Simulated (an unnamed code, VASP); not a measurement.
## Cu in VASP and in the unnamed code

File INCAR:

```
PREC = Accurate
ENCUT = 600
EDIFF = 1E-6
ISMEAR = 0
SIGMA = 0.1
LREAL = F
LASPH = T
NELM = 120
ALGO = Normal
ISIF = 2
LWAVE = F
LCHARG = T
GGA = PE
LELF = T
LVHAR = T
NBANDS = 12
GGA_COMPAT = F
```

Contents of KPOINTS:

```
Automatic mesh
0
Gamma
  8 8 8
```

POSCAR

```
Cu
1.0
    0.0000000000      1.7850000000      1.7850000000
    1.7850000000      0.0000000000      1.7850000000
    1.7850000000      1.7850000000      0.0000000000
Cu
1
Direct
    0.0000000000      0.0000000000      0.0000000000
```

Input for the unnamed code:

```yaml
crystal:
  lattice:
    - [0.0, 1.785, 1.785]
    - [1.785, 0.0, 1.785]
    - [1.785, 1.785, 0.0]
  atoms:
    - { symbol: Cu, position: [0.0, 0.0, 0.0] }
basis:
  ecutwfc: 420
kpoints:
  mp_grid: { grid: [8, 8, 8] }
hamiltonian:
  xc: pbe
  pseudopotentials: { kind: paw, paw: { folder: soft_1 } }
scf:
  occupations: { method: gaussian, width: 0.1 }
output:
  forces: true
  stress: true
  eigenvalues: true
```

Alike in both runs: task single point; functional PBE; k mesh 8 × 8 × 8; occupations gaussian, width 0.1 eV; no spin polarisation.

|  | VASP | unnamed code |
| --- | --- | --- |
| version | VASP 6.6.1 | unnamed code |
| potentials or method | VASP PAW PBE potentials, release 64 (Cu) | scalar-relativistic, plane waves, PAW |
| plane-wave cutoff (eV) | 600 | 420 |
| valence electrons in the cell | 11 | 19 |

```tsv
	VASP	unnamed code	unnamed code less VASP
gap on the k mesh at the Fermi level (eV)	none	none	-
pressure (GPa)	9.5	8.8	-0.72
```

A gap of «none» marks a metal or a gap that the smearing closes. The functional is the same, so the differences come from potentials, cutoffs and numerics. VASP's potentials hold 11 valence electrons a cell and the unnamed code's 19, so a difference there can come from the potentials and not from the codes.

The k mesh is coarse, so the values compare programs but aren't converged.

Time and hardware:

- unnamed code: 0.2 s of wall time on 4 threads of an Intel Xeon 6975P-C (Granite Rapids), started by `dft run input.yaml --threads 4 --pin off --max-ram 12288MiB --backend cpu --events-out ev --progress --plain --runs-dir out`.

Each run was timed once on a host shared with other jobs, which can slow it. A run may also have computed things that aren't shown. The unnamed code was a development build. These times show the scale of the cost.
